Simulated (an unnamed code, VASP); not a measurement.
# Zr3Si2 in VASP and in the unnamed code

Contents of INCAR:

```
PREC     = Accurate       # precision mode
ENCUT    = 520            # plane-wave cutoff, eV
EDIFF    = 1E-6           # SCF threshold, eV
ISMEAR   = 0              # smearing method
SIGMA    = 0.15           # smearing width, eV
LREAL    = F              # projectors in reciprocal space
LASPH    = T              # aspherical terms in the spheres
NELM     = 100            # most SCF steps
ALGO     = Fast           # electronic algorithm
ISIF     = 2              # what is computed and relaxed
LWAVE    = F              # write WAVECAR
LCHARG   = T              # write CHGCAR
GGA      = PS             # functional
LELF     = T              # ELF
LVHAR    = T            
NBANDS   = 55             # bands
```

File KPOINTS:

```
regular mesh
0
Gamma
  6 6 12
```

Contents of POSCAR:

```
Zr3Si2
1.0
    7.0655778271      0.0000000000      0.0000000000
    0.0000000000      7.0655778271      0.0000000000
    0.0000000000      0.0000000000      3.6444907296
Zr Si
6 4
Direct
    0.1744786434      0.6744786434      0.5000000000
    0.8255213566      0.3255213566      0.5000000000
    0.3255213566      0.1744786434      0.5000000000
    0.6744786434      0.8255213566      0.5000000000
    0.0000000000      0.0000000000      0.0164632055
    0.5000000000      0.5000000000     -0.0164632055
    0.6223900186      0.1223900186      0.0000000000
    0.3776099814      0.8776099814      0.0000000000
    0.8776099814      0.6223900186      0.0000000000
    0.1223900186      0.3776099814      0.0000000000
```

Input for the unnamed code:

```yaml
crystal:
  lattice:
    - [7.0655778271, 0.0, 0.0]
    - [0.0, 7.0655778271, 0.0]
    - [0.0, 0.0, 3.6444907296]
  atoms:
    - { symbol: Zr, position: [0.1744786434, 0.6744786434, 0.5] }
    - { symbol: Zr, position: [0.8255213566, 0.3255213566, 0.5] }
    - { symbol: Zr, position: [0.3255213566, 0.1744786434, 0.5] }
    - { symbol: Zr, position: [0.6744786434, 0.8255213566, 0.5] }
    - { symbol: Zr, position: [0.0, 0.0, 0.0164632055] }
    - { symbol: Zr, position: [0.5, 0.5, -0.0164632055] }
    - { symbol: Si, position: [0.6223900186, 0.1223900186, 0.0] }
    - { symbol: Si, position: [0.3776099814, 0.8776099814, 0.0] }
    - { symbol: Si, position: [0.8776099814, 0.6223900186, 0.0] }
    - { symbol: Si, position: [0.1223900186, 0.3776099814, 0.0] }
basis:
  ecutwfc: 420
kpoints:
  mp_grid: { grid: [6, 6, 12] }
hamiltonian:
  xc: pbesol
scf:
  occupations: { method: gaussian, width: 0.15 }
output:
  forces: true
  stress: true
  eigenvalues: true
```

Change from the starting cell: mode 4 (129.5 1/cm) frozen in, largest displacement -0.060 Å.

Alike in both runs: task single point; functional PBEsol; k mesh 6 × 6 × 12; occupations gaussian, width 0.15 eV; no spin polarisation.

|  | VASP | unnamed code |
| --- | --- | --- |
| version | VASP 6.6.1 | unnamed code |
| potentials or method | VASP PAW PBE potentials, release 64 (Zr_sv, Si) | scalar-relativistic, plane waves, PAW |
| plane-wave cutoff (eV) | 520 | 420 |
| valence electrons in the cell | 88 | 88 |

The unnamed code gave:

| Quantity | Value |
| --- | --- |
| gap on the k mesh at the Fermi level (eV) | none |
| pressure (GPa) | 0.0 |
| traceless stress, the component that is largest in VASP (GPa) | 0.15 |
| rms of the force components (eV/Å) | 0.087 |

Q: Which values does VASP return?

A: gap on the k mesh at the Fermi level (eV): none; pressure (GPa): 0.2; traceless stress, the component that is largest in VASP (GPa): 0.15; rms of the force components (eV/Å): 0.087.

VASP's potentials were made for PBE, not for PBEsol. Atom by atom the forces differ by 0.002 eV/Å (rms over components). A gap of «none» marks a metal or a gap that the smearing closes. The functional is the same, so the differences come from potentials, cutoffs and numerics.

Time and hardware:

- unnamed code: 38 s of wall time on 2 threads of an Arm Neoverse V1, started by `dft run input.yaml --threads 2 --pin off --max-ram 5120MiB --backend cpu --events-out ev --progress --plain --runs-dir out`.

Each run was timed once on a shared host, so it is rough. A run may also have computed things that aren't shown. The unnamed code was a development build. These times show the scale of the cost.
